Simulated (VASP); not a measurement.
# Pt (Fm-3m) in VASP: further runs, part 2 of 2

VASP 6.6.1. Earlier steps stand in the parts before.

## (4) Relaxation of cell and atoms, r2SCAN

This run uses another cell than the first one, of 15.09 Å³/atom.

POSCAR reads:

```
Pt
1.0
    0.0000000000      1.9613408845      1.9613408845
    1.9613408845      0.0000000000      1.9613408845
    1.9613408845      1.9613408845      0.0000000000
Pt
1
Direct
    0.0000000000      0.0000000000      0.0000000000
```

INCAR.step1 reads:

```
SYSTEM = Pt
  PREC = Accurate
  ENCUT = 600
  ISMEAR = -1
  SIGMA = 0.1
  LREAL = .FALSE.
  LASPH = .TRUE.
  NELM = 100
  GGA = PE
  ALGO = Normal
  EDIFF = 1E-4
  LWAVE = .TRUE.
  LCHARG = .FALSE.
```

INCAR.step2 reads:

```
SYSTEM = Pt
  PREC = Accurate
  ENCUT = 600
  EDIFF = 1E-6
  ISMEAR = -1
  SIGMA = 0.1
  LREAL = .FALSE.
  LASPH = .TRUE.
  NELM = 100
  ALGO = Normal
  ISIF = 3
  LWAVE = .FALSE.
  LCHARG = .FALSE.
  METAGGA = R2SCAN
  LMIXTAU = .TRUE.
  IBRION = 2
  NSW = 60
  EDIFFG = -0.005
  ISTART = 1
```

KPOINTS reads:

```
regular mesh
0
G
  19 19 19
  0 0 0
```

Potentials or basis: VASP PAW PBE potentials, release 64 (Pt).

On the command line:

```sh
cat potpaw_PBE.64/Pt/POTCAR > POTCAR
cp INCAR.step1 INCAR
mpirun -np 1 vasp_std > vasp.out
cp INCAR.step2 INCAR
mpirun -np 1 vasp_std > vasp.out
```

OUTCAR:

```text
SYSTEM = Pt
   PREC = Accurate
   ENCUT = 600
   EDIFF = 1E-6
   ISMEAR = -1
   LREAL = .FALSE.
   LASPH = .TRUE.
   NELM = 100
   ISIF = 3
   METAGGA = R2SCAN
   IBRION = 2
   NSW = 60
   EDIFFG = -0.005
   ISTART = 1

 ion  position               nearest neighbor table
   1  0.000  0.000  0.000-

  LATTYP: Found a face centered cubic cell.
 ALAT       =     3.9226817690

  Lattice vectors:

 A1 = (   0.0000000000,   1.9613408845,   1.9613408845)
 A2 = (   1.9613408845,   0.0000000000,   1.9613408845)
 A3 = (   1.9613408845,   1.9613408845,   0.0000000000)

Analysis of symmetry for initial positions (statically):
=====================================================================
 Subroutine PRICEL returns:
 Original cell was already a primitive cell.

 Routine SETGRP: Setting up the symmetry group for a
 face centered cubic supercell.

 Subroutine GETGRP returns: Found 48 space group operations
 (whereof 48 operations were pure point group operations)
 out of a pool of 48 trial point group operations.

The static configuration has the point symmetry O_h .

Analysis of symmetry for dynamics (positions and initial velocities):
[... 164 lines left out ...]
  -------------------------------------------------------------------------------------
  Total        0.4614567      0.4614567      0.4614567     -0.0000000     -0.0000000      0.0000000
  in kB       48.9950629     48.9950629     48.9950629     -0.0000000     -0.0000000      0.0000000
  external PRESSURE =      48.9950629 kB  Pullay stress =       0.0000000 kB
[... 22 lines left out ...]
--------------------------------------- Ionic step        2  -------------------------------------------

 number of electron      10.0000000 magnetization

 E-fermi :   9.7759     XC(G=0): -14.1657

 val. band max:        9.7721172485   @ k =  -0.4211   0.3158   0.0526
 cond. band min:       9.7767527822   @ k =   0.4211   0.3684   0.0000
 fundamental gap:      0.0046355338
 Fermi energy:         9.7758991556

 k-point     1 :       0.0000    0.0000    0.0000
  band No.  band energies     occupation
      1       0.0419      2.00000
      2       6.2666      2.00000
      3       6.2666      2.00000
      4       6.2666      2.00000
      5       8.1986      2.00000
      6       8.1986      2.00000
      7      25.4250      0.00000
      8      30.2019      0.00000
      9      30.2019      0.00000
[... 345 lines left out ...]
--------------------------------------- Ionic step        4  -------------------------------------------

 number of electron      10.0000001 magnetization

 Free energy of the ion-electron system (eV)
  ---------------------------------------------------
  ext. energy  EPLUGINS =         0.00000000
  ---------------------------------------------------
  free energy    TOTEN  =       -51.52978236 eV

  energy without entropy =      -51.47660393  energy(sigma->0) =      -51.50319314

 E-fermi :  10.6756     XC(G=0): -14.5108

 val. band max:       10.6741610857   @ k =  -0.4737   0.2105   0.0526
 cond. band min:      10.6765487443   @ k =  -0.4211   0.3158   0.0526
 fundamental gap:      0.0023876586
 Fermi energy:        10.6755844029

 k-point     1 :       0.0000    0.0000    0.0000
  band No.  band energies     occupation
      1       0.3862      2.00000
      2       6.8730      2.00000
      3       6.8730      2.00000
      4       6.8730      2.00000
      5       8.9745      2.00000
      6       8.9745      2.00000
      7      26.2088      0.00000
      8      31.2757      0.00000
      9      31.2757      0.00000
[... 304 lines left out ...]
  FREE ENERGIE OF THE ION-ELECTRON SYSTEM (eV)
  ---------------------------------------------------
  free  energy   TOTEN  =       -51.5297823563 eV

  energy  without entropy=      -51.4766039292  energy(sigma->0) =      -51.50319314

 reached required accuracy - stopping structural energy minimisation
```

Run time: 6.4 min. Hardware: 1 thread of AMD EPYC 7R13 (Zen 3), shared host; peak memory 0.16 GiB.

What came out:

```
Free energy                           : -51.5298 eV
Relaxed volume                        : 15.35 Å³/atom
Relaxed cell                          : a = 2.790 Å, b = 2.790 Å, c = 2.790 Å, α = 60.00°, β = 60.00°, γ = 60.00°
Space group after relaxing (to 0.1 Å) : Fm-3m (No. 225)
Energy gained by relaxing             : 3.9 meV/atom
Ionic steps                           : 4
Pressure after relaxing               : 0.0 GPa
Band gap on the k mesh                : zero (bands 5 and 6 overlap by 2.28 eV)
```

The path:
```csv
step,energy change (eV),largest force (eV/Å),pressure (GPa),volume (Å³)
1,0.0000,0.0000,4.90,15.09
2,0.0256,0.0000,-11.61,16.12
3,-0.0039,0.0000,-0.07,15.36
4,-0.0039,0.0000,-0.03,15.35
```

Final structure:
```yaml
crystal:
  lattice:
    - [0.00000, 1.97255, 1.97255]
    - [1.97255, 0.00000, 1.97255]
    - [1.97255, 1.97255, 0.00000]
  atoms:
    - { symbol: Pt, position: [0.00000, 0.00000, 0.00000] }
```

Caveat: the PAW data sets were made with another functional, which shifts forces and pressure a little; spin-orbit coupling is left out, which moves the levels of the heavy elements.

## (5) Summary

```tsv
task	cell	k mesh	cutoff (eV)	gap on the mesh (eV)	pressure (GPa)
single point	a = 2.787 Å, angles 60.0°, 1 atom, atomic positions A	19 × 19 × 19	520	none	0.7
single point	a = 2.787, b = 2.787, c = 3.942 Å, 2 atoms, atomic positions B	13 × 13 × 9	520	none	0.7
relaxation of cell and atoms	relaxed from a = 2.774 Å, angles 60.0°, 1 atom, atomic positions A	19 × 19 × 19	600	none	0.0
```

Alike in all rows: level r2SCAN; potentials or basis VASP PAW PBE potentials, release 64 (Pt); no spin polarisation; smearing fermi-dirac 0.1 eV.

Caveats: the PAW data sets were made with another functional, which shifts forces and pressure a little; spin-orbit coupling is left out, which moves the levels of the heavy elements.

Absolute energies hang on the potentials; compare differences alone.
